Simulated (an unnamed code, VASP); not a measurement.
**One calculation of Cu2Ni, two programs**

```xyz
6
Lattice="2.5267 0.0000 0.0000 -1.2633 2.1882 0.0000 0.0000 0.0000 12.5528" Properties=species:S:1:pos:R:3 pbc="T T T"
Cu    0.0000    1.4588   10.4257
Cu    0.0000    1.4588    2.1272
Cu    0.0000    1.4588    6.2764
Cu    1.2633    0.7294    0.0000
Ni    1.2633    0.7294    4.1991
Ni    1.2633    0.7294    8.3537
```

Alike in both runs: functional PBE; k mesh 18 × 18 × 4; occupations fermi-dirac, width 0.15 eV; no spin polarisation.

The unnamed code relaxed the structure, and its values are those at the end. VASP's run is a single point on that final structure, the one shown.

|  | VASP | unnamed code |
| --- | --- | --- |
| version | VASP 6.6.1 | unnamed code |
| potentials or method | VASP PAW PBE potentials, release 64 (Cu, Ni) | scalar-relativistic, plane waves, PAW |
| plane-wave cutoff (eV) | 600 | 420 |
| valence electrons in the cell | 64 | 112 |

The unnamed code gave:

```
gap on the k mesh at the Fermi level (eV) : none
pressure (GPa)                            : 0.0
rms of the force components (eV/Å)        : 0.000
```

Problem. Estimate VASP's values.

Solution. gap on the k mesh at the Fermi level (eV): none; pressure (GPa): 0.3; rms of the force components (eV/Å): 0.004.

A gap of «none» marks a metal or a gap that the smearing closes. VASP's potentials hold 64 valence electrons a cell and the unnamed code's 112, so a difference there can come from the potentials and not from the codes.

Time and hardware:

|  | unnamed code | VASP |
| --- | --- | --- |
| wall time | 93 s | not given |
| run on | 4 threads | 1 core |
| processor | Intel Xeon Platinum 8259CL (Skylake/Cascade Lake) | virtual AMD Turin |
| launch command | `dft run input.yaml --threads 4 --pin off --max-ram 8192MiB --backend cpu --events-out ev --progress --plain --runs-dir out` | `mpirun -np 1 vasp_std > vasp.out` |

Each run was timed once on a host shared with other jobs, which can slow it. The unnamed code's time covers its whole relaxation, of 6 steps. The unnamed code was a development build.
